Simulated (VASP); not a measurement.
Set up this calculation in VASP 6.6.1, as the native input.

```
Task                   : single point
Functional             : PBE
Potentials or basis    : VASP PAW PBE potentials, release 64 (C, O, H)
Cutoff                 : 520 eV
k mesh                 : 2 × 2 × 1
Occupations            : gaussian, width 0.05 eV
Spin                   : no spin polarisation
Dipole correction      : no
Further INCAR settings : LREAL = Auto; ALGO = Normal; EDIFF = 1e-07; NBANDS = 56
```

The structure of H2C18O lies in POSCAR:

```
H2C18O
1.0
    7.3980000000      0.0000000000      0.0000000000
   -3.6990000000      6.4068560000      0.0000000000
    0.0000000000      0.0000000000     11.0000000000
C O H
18 1 2
Direct
    0.0135969509      0.0052741938      0.0653367273
    0.2356636372      0.1163475502      0.0654189091
    0.0123836547      0.3397443301      0.0651056364
    0.2369587269      0.4520123443      0.0652715455
    0.0146806679      0.6743270022      0.0652679091
    0.2345907414      0.7842317667      0.0654095455
    0.3455522349      0.0062996577      0.0655530000
    0.5702702248      0.1186510201      0.0656862727
    0.3479933847      0.3410000162      0.0653824545
    0.5679210371      0.4509926554      0.0654130909
    0.3469211580      0.6719209859      0.0653904545
    0.5689980810      0.7829383086      0.0654490909
    0.6813963612      0.0075645527      0.0655157273
    0.9013664737      0.1176431935      0.0652667273
    0.6803557271      0.3387493023      0.0654572727
    0.9024771993      0.4497516411      0.0651508182
    0.6790381177      0.6730727208      0.0653869091
    0.9036646732      0.7853788192      0.0653442727
    0.7817320966      0.2007913086      0.3895309091
    0.7238094360      0.2686818621      0.4384135455
    0.7027379466      0.1668008458      0.3143400909
```

One way to write it, as run:

INCAR

```
SYSTEM = H2C18O
PREC = Accurate
ENCUT = 520
EDIFF = 1E-7
ISMEAR = 0
SIGMA = 0.05
LREAL = Auto
LASPH = .TRUE.
NELM = 60
ALGO = Normal
ISIF = 2
LWAVE = .FALSE.
LCHARG = .FALSE.
GGA = PE
NBANDS = 56
```

KPOINTS

```
regular mesh
0
G
  2 2 1
  0 0 0
```

Potentials or basis: VASP PAW PBE potentials, release 64 (C, O, H).

The run is started by

```console
$ cat potpaw_PBE.64/C/POTCAR potpaw_PBE.64/O/POTCAR potpaw_PBE.64/H/POTCAR > POTCAR
$ mpirun -np 1 vasp_std > vasp.out
```

It gave:

```yaml
Largest_force: 0.136 eV/Å
Band_gap_on_the_k_mesh: 0.22 eV, direct
```

Caveat: the k points lie up to 0.49 Å⁻¹ apart.

Wall time 2.6 min on 1 thread of Intel(R) Xeon(R) 6975P-C (Granite Rapids) (shared host), peak memory 0.6 GiB.
